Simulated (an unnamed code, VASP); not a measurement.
# Hf3TiN4: VASP beside the unnamed code

Contents of INCAR:

```
SYSTEM = Hf3TiN4
  ALGO = Normal
  EDIFF = 1E-7
  ENCUT = 520
  GGA = PE
  ISIF = 2
  ISMEAR = 0
  ISPIN = 2
  LASPH = .True.
  LCHARG = .True.
  LELF = .True.
  LMAXMIX = 4
  LORBIT = 11
  LREAL = .False.
  LVHAR = .True.
  LWAVE = .False.
  MAGMOM = 0 0 0 1 0 0 0 0
  NBANDS = 45
  NELM = 150
  PREC = Accurate
  SIGMA = 0.1
```

The input KPOINTS:

```
k-points
0
Gamma
  6 6 2
  0 0 0
```

POSCAR

```
Hf3TiN4
1.0
    3.1133676000      0.0000000000      0.0000000000
   -1.5566838000      2.6962554000      0.0000000000
    0.0000000000      0.0000000000     10.7451938000
Hf Ti N
3 1 4
Direct
    0.6666667000      0.3333333000      0.5000000000
    0.3333333000      0.6666667000      0.7559590000
    0.3333333000      0.6666667000      0.2440410000
    0.6666667000      0.3333333000      0.0000000000
    0.0000000000      0.0000000000      0.6274940000
    0.0000000000      0.0000000000      0.1184420000
    0.0000000000      0.0000000000      0.8815580000
    0.0000000000      0.0000000000      0.3725060000
```

Input for the unnamed code:

```yaml
crystal:
  lattice:
    - [3.1133676, 0.0, 0.0]
    - [-1.5566838, 2.6962554, 0.0]
    - [0.0, 0.0, 10.7451938]
  atoms:
    - { symbol: Hf, position: [0.6666667, 0.3333333, 0.5] }
    - { symbol: Hf, position: [0.3333333, 0.6666667, 0.755959] }
    - { symbol: Hf, position: [0.3333333, 0.6666667, 0.244041] }
    - { symbol: Ti, position: [0.6666667, 0.3333333, 0.0], spin: 1.0 }
    - { symbol: "N", position: [0.0, 0.0, 0.627494] }
    - { symbol: "N", position: [0.0, 0.0, 0.118442] }
    - { symbol: "N", position: [0.0, 0.0, 0.881558] }
    - { symbol: "N", position: [0.0, 0.0, 0.372506] }
basis:
  ecutwfc: 420
kpoints:
  mp_grid: { grid: [6, 6, 2] }
hamiltonian:
  xc: pbe
scf:
  occupations: { method: gaussian, width: 0.1 }
  lower_state_search: "off"
output:
  forces: true
  stress: true
  eigenvalues: true
  populations: true
magnetization:
  spin_polarized: true
```

Alike in both runs: task single point; functional PBE; k mesh 6 × 6 × 2; occupations gaussian, width 0.1 eV; collinear spin.

```csv
,VASP,unnamed code
version,VASP 6.6.1,unnamed code
potentials or method,"VASP PAW PBE potentials, release 64 (Hf_pv, Ti_sv, N)","scalar-relativistic, plane waves, PAW"
plane-wave cutoff (eV),520,420
valence electrons in the cell,62,110
```

VASP gave:

```
gap on the k mesh at the Fermi level (eV)                     : none
pressure (GPa)                                                : -1.6
traceless stress, the component that is largest in VASP (GPa) : 1.04
rms of the force components (eV/Å)                            : 0.031
net moment per atom (μB)                                      : 0.00
```

Question: Which values does the unnamed code return?

Answer: gap on the k mesh at the Fermi level (eV): none; pressure (GPa): 0.1; traceless stress, the component that is largest in VASP (GPa): 1.04; rms of the force components (eV/Å): 0.024; net moment per atom (μB): 0.00.

Atom by atom the forces differ by 0.034 eV/Å (rms over components). A gap of «none» marks a metal or a gap that the smearing closes. VASP's potentials hold 62 valence electrons a cell and the unnamed code's 110, so a difference there can come from the potentials and not from the codes. The unnamed code's warnings: seeded moment not kept.

The k mesh is coarse, so the values compare programs but aren't converged. Spin-orbit coupling is off throughout.

How long it took:

|  | VASP | unnamed code |
| --- | --- | --- |
| wall time | not given | 14 s |
| run on | 1 core | 4 threads |
| processor | Intel Xeon Platinum 8488C (Sapphire Rapids) | Arm Neoverse V1 |
| launch command | `mpirun -np 1 vasp_std > vasp.out` | `dft run input.yaml --threads 4 --pin off --max-ram 8192MiB --backend cpu --events-out ev --progress --plain --runs-dir out` |

Each run was timed once on a shared host, so it is rough. A run may also have computed things that aren't shown. The unnamed code was a development build.
